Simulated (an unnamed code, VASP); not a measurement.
# BaAg2F6: VASP beside the unnamed code

```
CELL_PARAMETERS angstrom
6.08647 0.00000 0.00000
3.01577 5.34547 0.00000
3.03731 1.67818 5.09778
ATOMIC_POSITIONS crystal
Ba 0.49149 0.47964 0.52025
Ag 0.24847 0.25132 0.24988
Ag 0.75224 0.74966 0.74856
F 0.54201 0.06107 0.42907
F 0.92663 0.46371 0.10140
F 0.46942 0.55732 0.92611
F 0.49006 0.04471 0.95160
F 0.06007 0.91644 0.54643
F 0.01962 0.47614 0.52671
```

Alike in both runs: task single point; functional PBE; k mesh 4 × 4 × 4; occupations gaussian, width 0.2 eV; no spin polarisation.

|  | VASP | unnamed code |
| --- | --- | --- |
| version | VASP 6.6.1 | unnamed code |
| potentials or method | VASP PAW PBE potentials, release 64 (Ba_sv, Ag_sv_GW, F) | scalar-relativistic, plane waves, PAW |
| plane-wave cutoff (eV) | 700 | 420 |
| valence electrons in the cell | 90 | 90 |

|  | VASP | unnamed code | unnamed code less VASP |
| --- | --- | --- | --- |
| gap on the k mesh at the Fermi level (eV) | none | none | - |
| pressure (GPa) | 0.1 | 0.0 | -0.04 |
| traceless stress, the component that is largest in VASP (GPa) | 0.09 | 0.01 | -0.084 |
| rms of the force components (eV/Å) | 0.034 | 0.013 | -0.0212 |

Atom by atom the forces differ by 0.028 eV/Å (rms over components). A gap of «none» marks a metal or a gap that the smearing closes.

Neither program's run includes spin-orbit coupling.

How long it took:

|  | VASP | unnamed code |
| --- | --- | --- |
| wall time | not given | 6.8 s |
| run on | 1 core | 4 threads |
| processor | Intel Xeon Platinum 8488C (Sapphire Rapids) | Arm Neoverse V1 |
| launch command | `mpirun -np 1 vasp_std > vasp.out` | `dft run input.yaml --threads 4 --pin off --max-ram 8192MiB --backend cpu --events-out ev --progress --plain --runs-dir out` |

Each time is that of a single run on a host shared with other jobs, which can slow it. A run may also have computed things that aren't shown. The unnamed code was a development build.
